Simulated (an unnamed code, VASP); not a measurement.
## Two plane-wave programs on Ba

```
Ba
1.0
     4.49586    0.00000    0.00000
    -2.24793    3.89353    0.00000
     0.00000    0.00000   14.68450
Ba
4
Direct
  0.00000 0.00000 0.00000
  0.33333 0.66667 0.25000
  0.00000 0.00000 0.50000
  0.66667 0.33333 0.75000
```

Alike in both runs: functional PBE; k mesh 12 × 12 × 4; occupations gaussian, width 0.1 eV; no spin polarisation.

The unnamed code relaxed the structure, and its values are those at the end. VASP's run is a single point on that final structure, the one shown.

```csv
,VASP,unnamed code
version,VASP 6.6.1,unnamed code
potentials or method,"VASP PAW PBE potentials, release 64 (Ba_sv)","scalar-relativistic, plane waves, PAW"
plane-wave cutoff (eV),520,420
valence electrons in the cell,40,40
```

```tsv
	VASP	unnamed code	unnamed code less VASP
gap on the k mesh at the Fermi level (eV)	none	none	-
pressure (GPa)	0.0	0.0	-0.05
```

A gap of «none» marks a metal or a gap that the smearing closes. With one functional, cell and mesh, what is left measures potentials, basis and numerics.

Neither program's run includes spin-orbit coupling.

Cost of the runs:

- unnamed code: 196 s of wall time on 1 thread of an Arm Neoverse V2, started by `dft run input.yaml --threads 1 --pin off --max-ram 2560MiB --backend cpu --events-out ev --progress --plain --runs-dir out`.

Each run was timed once on a shared host, so it is rough. The unnamed code's time covers its whole relaxation, of 6 steps. The unnamed code was a development build.
